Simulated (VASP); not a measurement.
# NaGeCl3 (Pm-3m) in VASP: notebook

Runs on NaGeCl3. Level: PBE. Tasks: single point.

All numbers are computed with VASP 6.6.1; they aren't measurements. Logs are shortened: lines on timing, memory, paths and dates and some standing lists are left out, and cuts for length are marked.

### 1 The cell of the first run

The structure is cubic, space group Pm-3m (No. 221). Conventional cell: a = 5.191 Å, b = 5.191 Å, c = 5.191 Å, α = 90.00°, β = 90.00°, γ = 90.00°. Na (site symmetry m-3m) has 12 Cl at 3.67 Å and 8 Ge at 4.50 Å within 4.8 Å. Ge (site symmetry m-3m) has 6 Cl at 2.60 Å within 3.4 Å. Within 3.4 Å of Cl (site symmetry 4/mmm) lie 2 Ge at 2.60 Å.

### 2 Single point, PBE

The input, INCAR:

```
SYSTEM = NaGeCl3
PREC = Accurate
ENCUT = 500
EDIFF = 1E-6
ISMEAR = 1
SIGMA = 0.001
LREAL = .FALSE.
LASPH = .TRUE.
NELM = 120
ALGO = Normal
ISIF = 2
LWAVE = .FALSE.
LCHARG = .FALSE.
GGA = PE
NBANDS = 29
GGA_COMPAT = .FALSE.
```

The input, KPOINTS:

```
Automatic mesh
0
G
  4 4 4
  0 0 0
```

The input, POSCAR:

```
NaGeCl3
1.0
    5.1908704685      0.0000000000      0.0000000000
    0.0000000000      5.1908704685      0.0000000000
    0.0000000000      0.0000000000      5.1908704685
Na Ge Cl
1 1 3
Direct
    0.0000000000      0.0000000000      0.0000000000
    0.5000000000      0.5000000000      0.5000000000
    0.5000000000      0.5000000000      0.0000000000
    0.5000000000      0.0000000000      0.5000000000
    0.0000000000      0.5000000000      0.5000000000
```

Potentials or basis: VASP PAW PBE potentials, release 64 (Na_pv, Ge_d, Cl).

Started as:

```console
cat potpaw_PBE.64/Na_pv/POTCAR potpaw_PBE.64/Ge_d/POTCAR potpaw_PBE.64/Cl/POTCAR > POTCAR
mpirun -np 1 vasp_std > vasp.out
```

OUTCAR:

```text
SYSTEM = NaGeCl3
   PREC = Accurate
   ENCUT = 500
   EDIFF = 1E-6
   ISMEAR = 1
   LREAL = .FALSE.
   LASPH = .TRUE.
   NELM = 120
   ISIF = 2
   GGA = PE

 ion  position               nearest neighbor table
   1  0.000  0.000  0.000-
   2  0.500  0.500  0.500-   3 2.60   4 2.60   5 2.60   3 2.60   4 2.60   5 2.60
   3  0.500  0.500  0.000-   2 2.60   2 2.60
   4  0.500  0.000  0.500-   2 2.60   2 2.60
   5  0.000  0.500  0.500-   2 2.60   2 2.60

  LATTYP: Found a simple cubic cell.
 ALAT       =     5.1908704685

  Lattice vectors:

 A1 = (   5.1908704685,   0.0000000000,   0.0000000000)
 A2 = (   0.0000000000,   5.1908704685,   0.0000000000)
 A3 = (   0.0000000000,   0.0000000000,   5.1908704685)

Analysis of symmetry for initial positions (statically):
=====================================================================
 Subroutine PRICEL returns:
 Original cell was already a primitive cell.

 Routine SETGRP: Setting up the symmetry group for a
 simple cubic supercell.

 Subroutine GETGRP returns: Found 48 space group operations
 (whereof 48 operations were pure point group operations)
 out of a pool of 48 trial point group operations.

The static configuration has the point symmetry O_h .

Analysis of symmetry for dynamics (positions and initial velocities):
=====================================================================
 Subroutine PRICEL returns:
 Original cell was already a primitive cell.

 Routine SETGRP: Setting up the symmetry group for a
 simple cubic supercell.

 Subroutine GETGRP returns: Found 48 space group operations
 (whereof 48 operations were pure point group operations)
 out of a pool of 48 trial point group operations.

The dynamic configuration has the point symmetry O_h .

 Subroutine INISYM returns: Found 48 space group operations
 (whereof 48 operations are pure point group operations),
 and found     1 'primitive' translations

----------------------------------------------------------------------------------------

                                     Primitive cell

  volume of cell :     139.8687

  direct lattice vectors                    reciprocal lattice vectors
     5.190870469  0.000000000  0.000000000     0.192645917  0.000000000  0.000000000
     0.000000000  5.190870469  0.000000000     0.000000000  0.192645917  0.000000000
     0.000000000  0.000000000  5.190870469     0.000000000  0.000000000  0.192645917

  length of vectors
     5.190870469  5.190870469  5.190870469     0.192645917  0.192645917  0.192645917

  position of ions in fractional coordinates (direct lattice)
     0.000000000  0.000000000  0.000000000
     0.500000000  0.500000000  0.500000000
     0.500000000  0.500000000  0.000000000
     0.500000000  0.000000000  0.500000000
     0.000000000  0.500000000  0.500000000

  ion indices of the primitive-cell ions
   primitive index   ion index
                 1           1
                 2           2
                 3           3
                 4           4
                 5           5

----------------------------------------------------------------------------------------

 KPOINTS: Automatic mesh

Automatic generation of k-mesh.
 Grid dimensions read from file:
 generate k-points for:    4    4    4

 Generating k-lattice:

  Cartesian coordinates                     Fractional coordinates (reciprocal lattice)
     0.048161479  0.000000000  0.000000000     0.250000000  0.000000000  0.000000000
     0.000000000  0.048161479  0.000000000     0.000000000  0.250000000  0.000000000
     0.000000000  0.000000000  0.048161479     0.000000000  0.000000000  0.250000000

  Length of vectors
     0.048161479  0.048161479  0.048161479

  Shift w.r.t. Gamma in fractional coordinates (k-lattice)
     0.000000000  0.000000000  0.000000000

 Subroutine IBZKPT returns following result:
 ===========================================

 Found     10 irreducible k-points:

 Following reciprocal coordinates:
            Coordinates               Weight
  0.000000  0.000000  0.000000      1.000000
  0.250000  0.000000  0.000000      6.000000
  0.500000  0.000000  0.000000      3.000000
  0.250000  0.250000  0.000000     12.000000
  0.500000  0.250000  0.000000     12.000000
  0.500000  0.500000  0.000000      3.000000
  0.250000  0.250000  0.250000      8.000000
  0.500000  0.250000  0.250000     12.000000
  0.500000  0.500000  0.250000      6.000000
  0.500000  0.500000  0.500000      1.000000
   k-points           NKPTS =     10   k-points in BZ     NKDIM =     10   number of bands    NBANDS=     29
   number of dos      NEDOS =    301   number of ions     NIONS =      5
   total plane-waves  NPLWV =  64000
   dimension x,y,z NGX =    40 NGY =   40 NGZ =   40
   dimension x,y,z NGXF=    80 NGYF=   80 NGZF=   80
   ions per type =               1   1   3
   NGX,Y,Z   is equivalent  to a cutoff of  12.81, 12.81, 12.81 a.u.
   NGXF,Y,Z  is equivalent  to a cutoff of  25.62, 25.62, 25.62 a.u.
 SYSTEM =  NaGeCl3
   PREC   = accura    normal or accurate (medium, high low for compatibility)
   ISTART =      0    job   : 0-new  1-cont  2-samecut
   ICHARG =      2    charge: 1-file 2-atom 10-const
   ISPIN  =      1    spin polarized calculation?
   LNONCOLLINEAR =      F non collinear calculations
   LSORBIT =      F    spin-orbit coupling
   LASPH  =      T    aspherical Exc in radial PAW
   ENCUT  =  500.0 eV  36.75 Ry    6.06 a.u.   9.46  9.46  9.46*2*pi/ulx,y,z
   NELM   =    120;   NELMIN=  2; NELMDL= -5     # of ELM steps
   EDIFF  = 0.1E-05   stopping-criterion for ELM
   LREAL  =      F    real-space projection
   EDIFFG = 0.1E-04   stopping-criterion for IOM
   NSW    =      0    number of steps for IOM
   IBRION =     -1    ionic relax: 0-MD 1-quasi-New 2-CG
   NFREE  =      0    steps in history (QN), initial steepest desc. (CG)
   ISIF   =      2    stress and relaxation
   ISYM   =      2    0-nonsym 1-usesym 2-fastsym
   POTIM  = 0.5000    time-step for ionic-motion
   TEBEG  =    0.0;   TEEND  =   0.0 temperature during run
   PSTRESS=    0.0 pullay stress
   NELECT =      42.0000    total number of electrons
   NUPDOWN=      -1.0000    fix difference up-down
   EMIN   =  10.00;   EMAX   =-10.00  energy-range for DOS
   EFERMI =   0.00;   METHOD = LEGACY
   ISMEAR =     1;   SIGMA  =   0.00  broadening in eV -4-tet -1-fermi 0-gaus
   EFERMI_NEDOS =   21; number of points for ismear=-14 and -15
   IALGO  =     38    algorithm
   IMIX   =      4    mixing-type and parameters
     AMIX     =   0.40;   BMIX     =  1.00
     AMIX_MAG =   1.60;   BMIX_MAG =  1.00
  volume/ion in A,a.u.               =      27.97       188.78
  Fermi-wavevector in a.u.,A,eV,Ry     =   1.096271  2.071651 16.351605  1.201809
  Thomas-Fermi vector in A             =   2.232609
   LORBIT       =      0    0 simple, 1 ext, 2 COOP (PROOUT), +10 PAW based schemes
   GGA     = PE    functional components
   LHFCALC =     F    Hartree Fock is set to
   AEXX    =    0.0000 exact exchange contribution
   IVDW    =     0    specifies the selected vdW correction
   LEPSILON=     F    determine dielectric tensor
   LRPA    =     F    only Hartree local field effects (RPA)
 non-spin polarized calculation
 Methfessel and Paxton  Order N= 1 SIGMA  =   0.00
  energy-cutoff  :      500.00
  volume of cell :      139.87
 maximum number of plane-waves:      3575
 NGX is ok and might be reduce to    40

 number of electron      42.0000041 magnetization

 Free energy of the ion-electron system (eV)
  ---------------------------------------------------
  ext. energy  EPLUGINS =         0.00000000
  ---------------------------------------------------
  free energy    TOTEN  =       -16.62891907 eV

  energy without entropy =      -16.62891907  energy(sigma->0) =      -16.62891907

 E-fermi :   2.4922     XC(G=0):  -7.7655

 val. band max:        2.4712836672   @ k =   0.5000   0.5000   0.5000
 cond. band min:       3.1339365021   @ k =   0.5000   0.5000   0.5000
 fundamental gap:      0.6626528349
 Fermi energy:         2.4922320060

 k-point     1 :       0.0000    0.0000    0.0000
  band No.  band energies     occupation
      1     -23.3136      2.00000
      2     -23.3136      2.00000
      3     -23.3136      2.00000
      4     -23.1439      2.00000
      5     -23.1439      2.00000
      6     -23.1272      2.00000
[... 21 lines left out ...]
     28       8.0404      0.00000
     29       8.0404      0.00000

 k-point     2 :       0.2500    0.0000    0.0000
  band No.  band energies     occupation
      1     -23.3137      2.00000
      2     -23.3136      2.00000
      3     -23.3136      2.00000
      4     -23.1439      2.00000
      5     -23.1425      2.00000
      6     -23.1273      2.00000
[... 21 lines left out ...]
     28       8.4255      0.00000
     29       8.4570      0.00000

 k-point     3 :       0.5000    0.0000    0.0000
  band No.  band energies     occupation
      1     -23.3139      2.00000
      2     -23.3136      2.00000
      3     -23.3136      2.00000
      4     -23.1439      2.00000
      5     -23.1411      2.00000
      6     -23.1274      2.00000
[... 21 lines left out ...]
     28       8.2838      0.00000
     29       8.4095      0.00000

 k-point     4 :       0.2500    0.2500    0.0000
  band No.  band energies     occupation
      1     -23.3137      2.00000
      2     -23.3137      2.00000
      3     -23.3135      2.00000
      4     -23.1432      2.00000
      5     -23.1418      2.00000
      6     -23.1274      2.00000
[... 149 lines left out ...]
     28       8.6013      0.00000
     29       9.9472      0.00000

 k-point     9 :       0.5000    0.5000    0.2500
  band No.  band energies     occupation
      1     -23.3138      2.00000
      2     -23.3138      2.00000
      3     -23.3137      2.00000
      4     -23.1411      2.00000
      5     -23.1396      2.00000
      6     -23.1275      2.00000
[... 21 lines left out ...]
     28       8.4036      0.00000
     29      10.0683      0.00000

 k-point    10 :       0.5000    0.5000    0.5000
  band No.  band energies     occupation
      1     -23.3138      2.00000
      2     -23.3138      2.00000
      3     -23.3138      2.00000
      4     -23.1396      2.00000
      5     -23.1396      2.00000
      6     -23.1275      2.00000
[... 21 lines left out ...]
     28       8.8391      0.00000
     29       9.6524      0.00000

------------------------ aborting loop because EDIFF is reached ----------------------------------------

  FORCE on cell =-STRESS in cart. coord.  units (eV):
  Direction    XX          YY          ZZ          XY          YZ          ZX
  --------------------------------------------------------------------------------------
  -------------------------------------------------------------------------------------
  Total        0.6507871      0.6507871      0.6507871     -0.0000000      0.0000000     -0.0000000
  in kB        7.4546794      7.4546794      7.4546794     -0.0000000      0.0000000     -0.0000000
  external PRESSURE =       7.4546794 kB  Pullay stress =       0.0000000 kB

 VOLUME and BASIS-vectors are now :
 -----------------------------------------------------------------------------
  energy-cutoff  :      500.00
  volume of cell :      139.87
      direct lattice vectors                 reciprocal lattice vectors
     5.190870469  0.000000000  0.000000000     0.192645917  0.000000000  0.000000000
     0.000000000  5.190870469  0.000000000     0.000000000  0.192645917  0.000000000
     0.000000000  0.000000000  5.190870469     0.000000000  0.000000000  0.192645917

 POSITION                                       TOTAL-FORCE (eV/Angst)
 -----------------------------------------------------------------------------------
      0.00000      0.00000      0.00000         0.000000      0.000000      0.000000
      2.59544      2.59544      2.59544         0.000000      0.000000      0.000000
      2.59544      2.59544      0.00000         0.000000      0.000000      0.000000
      2.59544      0.00000      2.59544         0.000000      0.000000      0.000000
      0.00000      2.59544      2.59544         0.000000      0.000000      0.000000
 -----------------------------------------------------------------------------------
    total drift:                               -0.000000      0.000000     -0.000000

  FREE ENERGIE OF THE ION-ELECTRON SYSTEM (eV)
  ---------------------------------------------------
  free  energy   TOTEN  =       -16.6289190705 eV

  energy  without entropy=      -16.6289190705  energy(sigma->0) =      -16.62891907
```

Run time: 36 s. Hardware: 1 thread of Intel Xeon (Emerald Rapids), shared host; peak memory 0.25 GiB.

Results:

```yaml
Free_energy: -16.6289 eV
Pressure: 0.7 GPa
Band_gap_on_the_k_mesh: 0.66 eV
```

A k mesh can miss the band edges.

(Part 1 of 2 ends here.)
